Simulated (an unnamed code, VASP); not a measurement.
# TiCo3 in VASP and in the unnamed code

Contents of INCAR:

```
SYSTEM = TiCo3
PREC     = Accurate       ! precision mode
ENCUT    = 520            ! plane-wave cutoff, eV
EDIFF    = 1E-7           ! SCF threshold, eV
ISMEAR   = 0              ! smearing method
SIGMA    = 0.2            ! smearing width, eV
LREAL    = .False.        ! projectors in reciprocal space
LASPH    = .True.         ! aspherical terms in the spheres
NELM     = 150            ! most SCF steps
ALGO     = Normal         ! electronic algorithm
ISIF     = 2              ! what is computed and relaxed
LWAVE    = .False.        ! write WAVECAR
LCHARG   = .False.        ! write CHGCAR
ISPIN    = 2              ! spin polarisation
MAGMOM   = 0 0.26 0.26 0.26 ! initial moments
LORBIT   = 11             ! projections on sites
LMAXMIX  = 4              ! l up to which the mixer works
GGA      = PS             ! functional
NBANDS   = 32             ! bands
```

Contents of KPOINTS:

```
Automatic mesh
0
Gamma
  12 12 12
  0 0 0
```

POSCAR

```
TiCo3
1.0
    3.5521046515      0.0000000000      0.0000000000
    0.0000000000      3.5521046515      0.0000000000
    0.0000000000      0.0000000000      3.5521046515
Ti Co
1 3
Direct
    0.0000000000      0.0000000000      0.0000000000
    0.0000000000      0.5000000000      0.5000000000
    0.5000000000      0.0000000000      0.5000000000
    0.5000000000      0.5000000000      0.0000000000
```

Input for the unnamed code:

```yaml
crystal:
  lattice:
    - [3.5521046515, 0.0, 0.0]
    - [0.0, 3.5521046515, 0.0]
    - [0.0, 0.0, 3.5521046515]
  atoms:
    - { symbol: Ti, position: [0.0, 0.0, 0.0] }
    - { symbol: Co, position: [0.0, 0.5, 0.5], spin: 0.26 }
    - { symbol: Co, position: [0.5, 0.0, 0.5], spin: 0.26 }
    - { symbol: Co, position: [0.5, 0.5, 0.0], spin: 0.26 }
basis:
  ecutwfc: 420
kpoints:
  mp_grid: { grid: [12, 12, 12] }
hamiltonian:
  xc: pbesol
scf:
  occupations: { method: gaussian, width: 0.2 }
output:
  forces: true
  stress: true
  eigenvalues: true
  populations: true
magnetization:
  spin_polarized: true
```

Alike in both runs: task single point; functional PBEsol; k mesh 12 × 12 × 12; occupations gaussian, width 0.2 eV; collinear spin.

|  | VASP | unnamed code |
| --- | --- | --- |
| version | VASP 6.6.1 | unnamed code |
| potentials or method | VASP PAW PBE potentials, release 64 (Ti_sv, Co) | scalar-relativistic, plane waves, PAW |
| plane-wave cutoff (eV) | 520 | 420 |
| valence electrons in the cell | 39 | 63 |

The unnamed code gave:

```
gap on the k mesh at the Fermi level (eV)                     : none
pressure (GPa)                                                : -4.2
net moment per atom (μB)                                      : 0.23
size of the moment on the site where the two differ most (μB) : 0.11
```

What did VASP give for the same quantities?

gap on the k mesh at the Fermi level (eV): none; pressure (GPa): -4.7; net moment per atom (μB): 0.24; size of the moment on the site where the two differ most (μB): 0.13.

VASP's potentials were made for PBE, not for PBEsol. Site moments also hang on the region over which each program counts them. A gap of «none» marks a metal or a gap that the smearing closes. VASP's potentials hold 39 valence electrons a cell and the unnamed code's 63, so a difference there can come from the potentials and not from the codes.

How long it took:

|  | VASP | unnamed code |
| --- | --- | --- |
| wall time | not given | 15 s |
| run on | 1 core | 2 threads |
| processor | Intel Xeon Platinum 8488C (Sapphire Rapids) | virtual AMD Turin (Zen 5) |
| launch command | `mpirun -np 1 vasp_std > vasp.out` | `dft run input.yaml --threads 2 --pin off --max-ram 6144MiB --backend cpu --events-out ev --progress --plain --runs-dir out` |

Each time is that of a single run on a shared host, so it is rough. A run may also have computed things that aren't shown. The unnamed code was a development build. These times show the scale of the cost.
